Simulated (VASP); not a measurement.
# Cu2H3 (P6/mmm) in VASP: a series of runs

Cu2H3 is run at these levels: PBE; tasks: single point, relaxation of cell and atoms.

Everything below comes from runs of VASP 6.6.1. Logs are shortened: lines on timing, memory, paths and dates and some standing lists are left out, and cuts for length are marked.

### Step 1. The cell of the first run

The structure is hexagonal, space group P6/mmm (No. 191). Conventional cell: a = 4.404 Å, b = 4.404 Å, c = 2.728 Å, α = 90.00°, β = 90.00°, γ = 120.00°. Within 3.5 Å of Cu (site symmetry -6m2) lie 5 Cu at 2.54 to 2.73 Å and 18 H at 2.59 to 3.40 Å. Within 1.2 Å of H (site symmetry 6mm) lie 2 H at 0.89 to 0.94 Å. Within 1.2 Å of H (site symmetry 6/mmm) lie 2 H at 0.89 Å.

The cell was generated, and may not be a known phase.

### Step 2. Single point, PBE

INCAR

```
  PREC = Accurate
  ENCUT = 600
  EDIFF = 1E-6
  ISMEAR = 0
  SIGMA = 0.1
  LREAL = F
  LASPH = T
  NELM = 120
  ALGO = Normal
  ISIF = 2
  LWAVE = F
  LCHARG = F
  GGA = PE
  NBANDS = 20
  GGA_COMPAT = F
```

KPOINTS

```
Automatic mesh
0
Gamma
  6 6 6
```

POSCAR

```
Cu2H3
1.0
    4.4041457050      0.0000000000      0.0000000000
   -2.2020728525      3.8141020625      0.0000000000
    0.0000000000      0.0000000000      2.7277107064
Cu H
2 3
Direct
    0.3333333333      0.6666666667      0.0000000000
    0.6666666667      0.3333333333      0.0000000000
    0.0000000000      0.0000000000      0.8279679640
    0.0000000000      0.0000000000      0.1720320360
    0.0000000000      0.0000000000      0.5000000000
```

Potentials or basis: VASP PAW PBE potentials, release 64 (Cu, H).

Run with:

```
> cat potpaw_PBE.64/Cu/POTCAR potpaw_PBE.64/H/POTCAR > POTCAR
> mpirun -np 1 vasp_std > vasp.out
```

OUTCAR:

```text
PREC = Accurate
   ENCUT = 600
   EDIFF = 1E-6
   ISMEAR = 0
   LREAL = F
   LASPH = T
   NELM = 120
   ISIF = 2
   GGA = PE

 ion  position               nearest neighbor table
   1  0.333  0.667  0.000-   2 2.54   2 2.54   2 2.54
   2  0.667  0.333  0.000-   1 2.54   1 2.54   1 2.54
   3  0.000  0.000  0.828-
   4  0.000  0.000  0.172-
   5  0.000  0.000  0.500-

  LATTYP: Found a hexagonal cell.
 ALAT       =     4.4041457050
 C/A-ratio  =     0.6193506957

  Lattice vectors:

 A1 = (   4.4041457050,   0.0000000000,   0.0000000000)
 A2 = (  -2.2020728525,   3.8141020625,   0.0000000000)
 A3 = (   0.0000000000,   0.0000000000,   2.7277107064)

Analysis of symmetry for initial positions (statically):
=====================================================================
 Subroutine PRICEL returns:
 Original cell was already a primitive cell.

 Routine SETGRP: Setting up the symmetry group for a
 hexagonal supercell.

 Subroutine GETGRP returns: Found 24 space group operations
 (whereof 24 operations were pure point group operations)
 out of a pool of 24 trial point group operations.

The static configuration has the point symmetry D_6h.

Analysis of symmetry for dynamics (positions and initial velocities):
=====================================================================
 Subroutine PRICEL returns:
 Original cell was already a primitive cell.

 Routine SETGRP: Setting up the symmetry group for a
 hexagonal supercell.

 Subroutine GETGRP returns: Found 24 space group operations
 (whereof 24 operations were pure point group operations)
 out of a pool of 24 trial point group operations.

The dynamic configuration has the point symmetry D_6h.

 Subroutine INISYM returns: Found 24 space group operations
 (whereof 24 operations are pure point group operations),
 and found     1 'primitive' translations

----------------------------------------------------------------------------------------

                                     Primitive cell

  volume of cell :      45.8197

  direct lattice vectors                    reciprocal lattice vectors
     4.404145705  0.000000000  0.000000000     0.227058791  0.131092454  0.000000000
    -2.202072853  3.814102062  0.000000000     0.000000000  0.262184908  0.000000000
     0.000000000  0.000000000  2.727710706     0.000000000  0.000000000  0.366607792

  length of vectors
     4.404145705  4.404145705  2.727710706     0.262184908  0.262184908  0.366607792

  position of ions in fractional coordinates (direct lattice)
     0.333333333  0.666666667  0.000000000
     0.666666667  0.333333333  0.000000000
     0.000000000  0.000000000  0.827967964
     0.000000000  0.000000000  0.172032036
     0.000000000  0.000000000  0.500000000

  ion indices of the primitive-cell ions
   primitive index   ion index
                 1           1
                 2           2
                 3           3
                 4           4
                 5           5

----------------------------------------------------------------------------------------

 KPOINTS: Automatic mesh

Automatic generation of k-mesh.
 Grid dimensions read from file:
 generate k-points for:    6    6    6

 Generating k-lattice:

  Cartesian coordinates                     Fractional coordinates (reciprocal lattice)
     0.037843132  0.021848742  0.000000000     0.166666667  0.000000000  0.000000000
     0.000000000  0.043697485  0.000000000     0.000000000  0.166666667  0.000000000
     0.000000000  0.000000000  0.061101299     0.000000000  0.000000000  0.166666667

  Length of vectors
     0.043697485  0.043697485  0.061101299

  Shift w.r.t. Gamma in fractional coordinates (k-lattice)
     0.000000000  0.000000000  0.000000000

 Subroutine IBZKPT returns following result:
 ===========================================

 Found     28 irreducible k-points:

 Following reciprocal coordinates:
            Coordinates               Weight
  0.000000  0.000000  0.000000      1.000000
  0.166667  0.000000  0.000000      6.000000
  0.333333  0.000000  0.000000      6.000000
  0.500000 -0.000000  0.000000      3.000000
  0.166667  0.166667  0.000000      6.000000
  0.333333  0.166667  0.000000     12.000000
[... 16 lines left out ...]
  0.166667  0.000000  0.500000      6.000000
  0.333333  0.000000  0.500000      6.000000
 [... further k-points ...]
   k-points           NKPTS =     28   k-points in BZ     NKDIM =     28   number of bands    NBANDS=     20
   number of dos      NEDOS =    301   number of ions     NIONS =      5
   total plane-waves  NPLWV =  31104
   dimension x,y,z NGX =    36 NGY =   36 NGZ =   24
   dimension x,y,z NGXF=    72 NGYF=   72 NGZF=   48
   ions per type =               2   3
   NGX,Y,Z   is equivalent  to a cutoff of  13.59, 13.59, 14.63 a.u.
   NGXF,Y,Z  is equivalent  to a cutoff of  27.18, 27.18, 29.25 a.u.
 SYSTEM =  unknown system
   PREC   = accura    normal or accurate (medium, high low for compatibility)
   ISTART =      0    job   : 0-new  1-cont  2-samecut
   ICHARG =      2    charge: 1-file 2-atom 10-const
   ISPIN  =      1    spin polarized calculation?
   LNONCOLLINEAR =      F non collinear calculations
   LSORBIT =      F    spin-orbit coupling
   LASPH  =      T    aspherical Exc in radial PAW
   ENCUT  =  600.0 eV  44.10 Ry    6.64 a.u.   8.80  8.80  5.45*2*pi/ulx,y,z
   NELM   =    120;   NELMIN=  2; NELMDL= -5     # of ELM steps
   EDIFF  = 0.1E-05   stopping-criterion for ELM
   LREAL  =      F    real-space projection
   EDIFFG = 0.1E-04   stopping-criterion for IOM
   NSW    =      0    number of steps for IOM
   IBRION =     -1    ionic relax: 0-MD 1-quasi-New 2-CG
   NFREE  =      0    steps in history (QN), initial steepest desc. (CG)
   ISIF   =      2    stress and relaxation
   ISYM   =      2    0-nonsym 1-usesym 2-fastsym
   POTIM  = 0.5000    time-step for ionic-motion
   TEBEG  =    0.0;   TEEND  =   0.0 temperature during run
   PSTRESS=    0.0 pullay stress
   NELECT =      25.0000    total number of electrons
   NUPDOWN=      -1.0000    fix difference up-down
   EMIN   =  10.00;   EMAX   =-10.00  energy-range for DOS
   EFERMI =   0.00;   METHOD = LEGACY
   ISMEAR =     0;   SIGMA  =   0.10  broadening in eV -4-tet -1-fermi 0-gaus
   EFERMI_NEDOS =   21; number of points for ismear=-14 and -15
   IALGO  =     38    algorithm
   IMIX   =      4    mixing-type and parameters
     AMIX     =   0.40;   BMIX     =  1.00
     AMIX_MAG =   1.60;   BMIX_MAG =  1.00
  volume/ion in A,a.u.               =       9.16        61.84
  Fermi-wavevector in a.u.,A,eV,Ry     =   1.337737  2.527956 24.348173  1.789540
  Thomas-Fermi vector in A             =   2.466262
   LORBIT       =      0    0 simple, 1 ext, 2 COOP (PROOUT), +10 PAW based schemes
   GGA     = PE    functional components
   LHFCALC =     F    Hartree Fock is set to
   AEXX    =    0.0000 exact exchange contribution
   IVDW    =     0    specifies the selected vdW correction
   LEPSILON=     F    determine dielectric tensor
   LRPA    =     F    only Hartree local field effects (RPA)
 non-spin polarized calculation
 Gauss-broadening in eV      SIGMA  =   0.10
  energy-cutoff  :      600.00
  volume of cell :       45.82
 maximum number of plane-waves:      1546
 NGX is ok and might be reduce to    36

 number of electron      24.9999983 magnetization

 Free energy of the ion-electron system (eV)
  ---------------------------------------------------
  ext. energy  EPLUGINS =         0.00000000
  ---------------------------------------------------
  free energy    TOTEN  =       -14.04445312 eV

  energy without entropy =      -14.04135439  energy(sigma->0) =      -14.04290376

 E-fermi :   2.6748     XC(G=0): -10.2636

 val. band max:        2.5803255621   @ k =   0.3333   0.1667   0.1667
 cond. band min:       2.8060709625   @ k =   0.3333   0.3333   0.3333
 fundamental gap:      0.2257454004
 Fermi energy:         2.6748045481

 k-point     1 :       0.0000    0.0000    0.0000
  band No.  band energies     occupation
      1      -8.6731      2.00000
      2      -0.7148      2.00000
      3       0.5216      2.00000
      4       0.6558      2.00000
      5       0.7360      2.00000
      6       0.7360      2.00000
[... 12 lines left out ...]
     19      11.9680      0.00000
     20      18.8874      0.00000

 k-point     2 :       0.1667    0.0000    0.0000
  band No.  band energies     occupation
      1      -8.5895      2.00000
      2      -1.0172      2.00000
      3       0.3493      2.00000
      4       0.5684      2.00000
      5       0.5822      2.00000
      6       0.6949      2.00000
[... 12 lines left out ...]
     19      11.9803      0.00000
     20      18.7575      0.00000

 k-point     3 :       0.3333    0.0000    0.0000
  band No.  band energies     occupation
      1      -8.4139      2.00000
      2      -1.3797      2.00000
      3       0.2564      2.00000
      4       0.3909      2.00000
      5       0.4956      2.00000
      6       0.6129      2.00000
[... 12 lines left out ...]
     19      14.9308      0.00000
     20      17.4800      0.00000

 k-point     4 :       0.5000   -0.0000    0.0000
  band No.  band energies     occupation
      1      -8.3214      2.00000
      2      -1.4717      2.00000
      3       0.0097      2.00000
      4       0.4676      2.00000
      5       0.4754      2.00000
      6       0.5182      2.00000
[... 12 lines left out ...]
     19      15.3895      0.00000
     20      15.6012      0.00000

 k-point     5 :       0.1667    0.1667    0.0000
  band No.  band energies     occupation
      1      -8.4596      2.00000
      2      -1.2791      2.00000
      3       0.3513      2.00000
      4       0.3756      2.00000
      5       0.5928      2.00000
      6       0.5963      2.00000
[... 12 lines left out ...]
     19      13.7125      0.00000
     20      17.7519      0.00000

 k-point     6 :       0.3333    0.1667    0.0000
  band No.  band energies     occupation
      1      -8.3244      2.00000
      2      -1.3063      2.00000
      3      -0.0411      2.00000
      4       0.4123      2.00000
      5       0.5010      2.00000
      6       0.5637      2.00000
[... 12 lines left out ...]
     19      15.8944      0.00000
     20      17.4938      0.00000

 k-point     7 :       0.3333    0.3333    0.0000
  band No.  band energies     occupation
      1      -8.2809      2.00000
      2      -0.7349      2.00000
      3      -0.7349      2.00000
      4       0.3811      2.00000
      5       0.5384      2.00000
      6       0.5384      2.00000
[... 12 lines left out ...]
     19      18.8324      0.00000
     20      19.1020      0.00000
[... 277 lines left out ...]
 k-point    20 :       0.3333    0.1667    0.3333
  band No.  band energies     occupation
      1      -6.1271      2.00000
      2      -0.1621      2.00000
      3       0.1571      2.00000
      4       0.4644      2.00000
      5       0.6911      2.00000
      6       0.7022      2.00000
[... 12 lines left out ...]
     19      15.7617      0.00000
     20      16.0218      0.00000

 k-point    21 :       0.3333    0.3333    0.3333
  band No.  band energies     occupation
      1      -6.0865      2.00000
      2      -0.2129      2.00000
      3       0.3698      2.00000
      4       0.3698      2.00000
      5       0.6837      2.00000
      6       0.8165      2.00000
[... 12 lines left out ...]
     19      13.6745      0.00000
     20      17.0046      0.00000

 k-point    22 :       0.0000    0.0000    0.5000
  band No.  band energies     occupation
      1      -3.9308      2.00000
      2      -3.5261      2.00000
      3       0.4708      2.00000
      4       0.4708      2.00000
      5       0.9711      2.00000
      6       0.9711      2.00000
[... 12 lines left out ...]
     19      12.3459      0.00000
     20      13.3549      0.00000

 k-point    23 :       0.1667    0.0000    0.5000
  band No.  band energies     occupation
      1      -3.8143      2.00000
      2      -3.4909      2.00000
      3       0.4162      2.00000
      4       0.4657      2.00000
      5       0.6223      2.00000
      6       0.8121      2.00000
[... 12 lines left out ...]
     19      13.6237      0.00000
     20      13.7253      0.00000

 k-point    24 :       0.3333    0.0000    0.5000
  band No.  band energies     occupation
      1      -3.5699      2.00000
      2      -3.4196      2.00000
      3       0.3219      2.00000
      4       0.3910      2.00000
      5       0.5650      2.00000
      6       0.6892      2.00000
[... 12 lines left out ...]
     19      15.0971      0.00000
     20      15.4361      0.00000

 [... further k-points ...]
[... 5 lines left out ...]
  --------------------------------------------------------------------------------------
  -------------------------------------------------------------------------------------
  Total        0.0483449      0.0483449     -0.0070633      0.0000000     -0.0000000      0.0000000
  in kB        1.6904768      1.6904768     -0.2469809      0.0000000     -0.0000000      0.0000000
  external PRESSURE =       1.0446576 kB  Pullay stress =       0.0000000 kB

 VOLUME and BASIS-vectors are now :
 -----------------------------------------------------------------------------
  energy-cutoff  :      600.00
  volume of cell :       45.82
      direct lattice vectors                 reciprocal lattice vectors
     4.404145705  0.000000000  0.000000000     0.227058791  0.131092454  0.000000000
    -2.202072853  3.814102062  0.000000000     0.000000000  0.262184908  0.000000000
     0.000000000  0.000000000  2.727710706     0.000000000  0.000000000  0.366607792

 POSITION                                       TOTAL-FORCE (eV/Angst)
 -----------------------------------------------------------------------------------
     -0.00000      2.54273      0.00000         0.000000     -0.000000     -0.000000
      2.20207      1.27137      0.00000        -0.000000      0.000000     -0.000000
      0.00000      0.00000      2.25846        -0.000000     -0.000000      0.011236
      0.00000      0.00000      0.46925        -0.000000      0.000000     -0.011236
      0.00000      0.00000      1.36386        -0.000000      0.000000     -0.000000
 -----------------------------------------------------------------------------------
    total drift:                                0.000000      0.000000      0.000000

  FREE ENERGIE OF THE ION-ELECTRON SYSTEM (eV)
  ---------------------------------------------------
  free  energy   TOTEN  =       -14.0444531242 eV

  energy  without entropy=      -14.0413543863  energy(sigma->0) =      -14.04290376
```

Run time: 60 s. Hardware: 1 thread of Intel Xeon 8259CL, shared host; peak memory 0.19 GiB.

Results:

| Property | Result |
| --- | --- |
| Free energy | -14.0445 eV |
| Pressure | 0.1 GPa |
| Largest force | 0.011 eV/Å |
| Band gap on the k mesh | zero (an odd number of electrons rules out a gap without spin polarisation) |

Forces in eV/Å, atoms in the order of the input:
```
Cu   0.000  0.000  0.000
Cu   0.000  0.000  0.000
H    0.000  0.000  0.011
H    0.000  0.000 -0.011
H    0.000  0.000  0.000
```

Stress tensor (GPa, compression positive):
```
 0.17  0.00  0.00
 0.00  0.17  0.00
 0.00  0.00 -0.02
```

Caveat: the k points lie up to 0.38 Å⁻¹ apart, too coarse for converged energies and pressures of a metal; an odd number of electrons without spin polarisation forces a metal; a magnetic or distorted state may lie lower.

### Step 3. Relaxation of cell and atoms, PBE

This run uses another cell than the first one, of 8.90 Å³/atom.

INCAR

```
SYSTEM = Cu2H3
PREC = Accurate
ENCUT = 600
EDIFF = 1E-7
ISMEAR = 0
SIGMA = 0.1
LREAL = .FALSE.
LASPH = .TRUE.
NELM = 120
ALGO = Normal
ISIF = 3
LWAVE = .FALSE.
LCHARG = .FALSE.
GGA = PE
IBRION = 2
NSW = 90
EDIFFG = -0.04
GGA_COMPAT = .FALSE.
NELMIN = 4
```

KPOINTS

```
regular mesh
0
G
  6 6 6
  0 0 0
```

POSCAR

```
Cu2H3
1.0
    3.8535931800      0.0000000000      0.0000000000
   -1.9267965900      3.3373095900      0.0000000000
    0.0000000000      0.0000000000      3.4603044400
Cu H
2 3
Direct
    0.3333333300      0.6666666700      0.0000000000
    0.6666666700      0.3333333300      0.0000000000
    0.0000000000      0.0000000000      0.8397333000
    0.0000000000      0.0000000000      0.1602667000
    0.0000000000      0.0000000000      0.5000000000
```

Potentials or basis: VASP PAW PBE potentials, release 64 (Cu, H).

Run with:

```
> cat potpaw_PBE.64/Cu/POTCAR potpaw_PBE.64/H/POTCAR > POTCAR
> mpirun -np 1 vasp_std > vasp.out
```

It took 10 min on 1 thread of Intel Xeon 8259CL, shared host; peak memory 0.19 GiB.

It converged, with:

- Free energy: -14.0366 eV
- Relaxed volume: 9.15 Å³/atom
- Relaxed cell: a = 4.399 Å, b = 4.399 Å, c = 2.729 Å, α = 90.00°, β = 90.00°, γ = 120.00°
- Space group after relaxing (to 0.1 Å): P6/mmm (No. 191)
- Energy gained by relaxing: 266.9 meV/atom
- Ionic steps: 18
- Pressure after relaxing: -0.1 GPa
- Band gap on the k mesh: zero (an odd number of electrons rules out a gap without spin polarisation)

Forces in eV/Å, atoms in the order of the input:
```
Cu   0.000  0.000  0.000
Cu   0.000  0.000  0.000
H    0.000  0.000 -0.002
H    0.000  0.000  0.002
H    0.000  0.000  0.000
```

Stress tensor (GPa, compression positive):
```
-0.02  0.00  0.00
 0.00 -0.02  0.00
 0.00  0.00 -0.14
```

The path:
```csv
step,energy change (eV),largest force (eV/Å),pressure (GPa),volume (Å³)
1,0.0000,1.8051,7.63,44.50
2,-0.5498,1.2465,0.52,47.23
3,-0.7238,1.1592,-3.75,52.38
4,-0.8065,0.1522,-3.09,50.24
5,-0.8104,0.0118,-3.31,50.57
6,-0.8647,0.4436,-2.00,48.92
7,-0.8950,1.0307,-0.17,47.10
8,-0.9276,1.0629,0.22,46.49
9,-1.0398,1.2843,1.64,44.66
10,-1.1926,1.0311,7.23,40.99
11,-1.2429,0.2412,6.99,41.16
12,-1.2434,0.1167,6.98,41.14
13,-1.2822,0.0813,5.03,42.17
14,-1.3325,0.0057,0.43,45.22
15,-1.3330,0.0145,-0.04,45.59
16,-1.3330,0.0166,-0.15,45.68
17,-1.3340,0.0102,-0.12,45.70
18,-1.3347,0.0021,-0.06,45.74
```

Final structure:
```xyz
5
Lattice="4.3991 0.0000 0.0000 -2.1995 3.8097 0.0000 0.0000 0.0000 2.7295" Properties=species:S:1:pos:R:3 pbc="T T T"
Cu    0.0000    2.5398    0.0000
Cu    2.1995    1.2699    0.0000
H    -2.1995    3.8097    2.2602
H     0.0000    0.0000    0.4693
H     2.1995    3.8097    1.3647
```

Levels at points of the mesh, in eV from the Fermi level:
```csv
k point,band 9,band 10,band 11,band 12,band 13,band 14,band 15,band 16
"(0.00, 0.00, 0.00)",-1.34,-1.34,-0.93,-0.93,4.20,4.20,5.50,5.50
"(0.50, 0.00, 0.00)",-1.04,-1.03,-0.87,-0.68,0.27,1.23,8.50,8.87
"(0.00, 0.00, 0.50)",-1.44,-1.44,-1.41,-0.55,1.92,2.78,8.09,8.09
"(0.50, 0.00, 0.50)",-1.28,-0.96,-0.72,-0.65,2.04,2.22,4.73,4.86
```

Caveat: a cell axis changed by over 15 % at a fixed basis, so the end point is rough; an odd number of electrons without spin polarisation forces a metal; a magnetic or distorted state may lie lower.

The gap in the log of VASP goes by the Fermi energy; the results here count the filled bands.